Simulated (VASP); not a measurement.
**PtS2: relaxation of the atoms with PBE+D3(BJ)**

The system is PtS2, a slab with vacuum.

```xyz
6
Lattice="3.4283 0.0000 0.0000 -1.7141 2.9690 0.0000 0.0000 0.0000 23.1700" Properties=species:S:1:pos:R:3 pbc="T T T"
Pt    0.0000    0.0000    5.9175
Pt    0.0000    3.9586   12.2935
S     0.0000    1.9793    7.3350
S     0.0000    1.9793    4.5000
S     0.0000    1.9793   13.7110
S     0.0000    1.9793   10.8760
```

```
Program                             : VASP 6.6.1
Task                                : relaxation of the atoms
Functional                          : PBE
Dispersion                          : D3(BJ)
Potentials or basis                 : VASP PAW PBE potentials, release 64 (Pt, S)
Cutoff                              : 450 eV
k mesh                              : 12 × 12 × 1
Occupations                         : gaussian, width 0.1 eV
Spin                                : no spin polarisation
Dipole correction                   : yes
Atoms held fixed (from 0)           : [3]
Further INCAR settings              : ALGO = Normal; EDIFF = 1e-07; NELMDL = -8; IBRION = 2; EDIFFG = -0.003; NSW = 40
Atoms held along some axes (from 0) : atom 0 along a and b; atom 1 along a and b; atom 2 along a and b; atom 4 along a and b; atom 5 along a and b
```

```yaml
Energy_gained_by_relaxing: 18.9 meV/atom
Ionic_steps: 36
Band_gap_on_the_k_mesh: zero (bands 22 and 23 overlap by 0.74 eV)
Dispersion_energy_per_atom: -0.337 eV
```

The path:
| step | energy change (eV) | largest force on free atoms (eV/Å) | pressure (GPa) |
| --- | --- | --- | --- |
| 1 | 0.0000 | 0.3047 | -0.31 |
| 2 | -0.0091 | 0.2833 | -0.31 |
| 3 | -0.0251 | 0.1728 | -0.25 |
| 4 | -0.0252 | 0.1940 | -0.24 |
| 5 | -0.0292 | 0.1284 | -0.40 |
| 6 | -0.0330 | 0.2020 | -0.86 |
| 7 | -0.0370 | 0.1109 | -0.85 |
| 8 | -0.0381 | 0.1557 | -0.84 |
| 9 | -0.0435 | 0.1347 | -0.69 |
| 10 | -0.0509 | 0.2723 | -0.21 |
| 11 | -0.0530 | 0.2689 | -0.21 |
| 12 | -0.0589 | 0.2616 | -0.19 |
| 13 | -0.0689 | 0.2496 | -0.14 |
| 14 | -0.0813 | 0.2398 | -0.03 |
| 15 | -0.0768 | 0.3453 | 0.29 |
| 16 | -0.0839 | 0.2527 | 0.08 |
| 17 | -0.0942 | 0.2216 | 0.12 |
| 18 | -0.1029 | 0.2258 | 0.27 |
| 19 | -0.1107 | 0.1220 | 0.17 |
| 20 | -0.1110 | 0.1390 | 0.16 |
| 21 | -0.1132 | 0.0267 | 0.32 |
| 22 | -0.1132 | 0.0246 | 0.33 |
| 23 | -0.1133 | 0.0129 | 0.29 |
| 24 | -0.1133 | 0.0177 | 0.29 |
| 25 | -0.1134 | 0.0095 | 0.29 |
| 26 | -0.1134 | 0.0142 | 0.29 |
| 27 | -0.1134 | 0.0066 | 0.27 |
| 28 | -0.1134 | 0.0150 | 0.26 |
| 29 | -0.1134 | 0.0146 | 0.25 |
| 30 | -0.1135 | 0.0131 | 0.25 |
| 31 | -0.1135 | 0.0105 | 0.23 |
| 32 | -0.1136 | 0.0130 | 0.20 |
| 33 | -0.1136 | 0.0117 | 0.22 |
| 34 | -0.1136 | 0.0034 | 0.21 |
| 35 | -0.1136 | 0.0033 | 0.21 |
| 36 | -0.1136 | 0.0023 | 0.21 |

Final structure:
```xyz
6
Lattice="3.4283 0.0000 0.0000 -1.7141 2.9690 0.0000 0.0000 0.0000 23.1700" Properties=species:S:1:pos:R:3 pbc="T T T"
Pt    0.0000    0.0000    5.9737
Pt    1.7141    0.9897   11.6464
S     0.0000    1.9793    7.3271
S     0.0000    1.9793    4.5000
S     0.0000    1.9793   13.1203
S     0.0000    1.9793   10.2929
```

Levels at points of the mesh, in eV from the Fermi level:
```
           k point  band 19  band 20  band 21  band 22  band 23  band 24  band 25  band 26
(0.00, 0.00, 0.00)     0.25     0.25     0.40     0.40     0.64     0.64     0.84     0.84
(0.50, 0.00, 0.00)    -2.01    -1.82    -1.63    -1.53     0.89     1.26     1.43     1.51
```

Wall time 73 min on 1 thread of Intel Xeon 8259CL, with other jobs on the host, peak memory 0.36 GiB.

Caveat: spin-orbit coupling is left out, which moves the levels of the heavy elements.
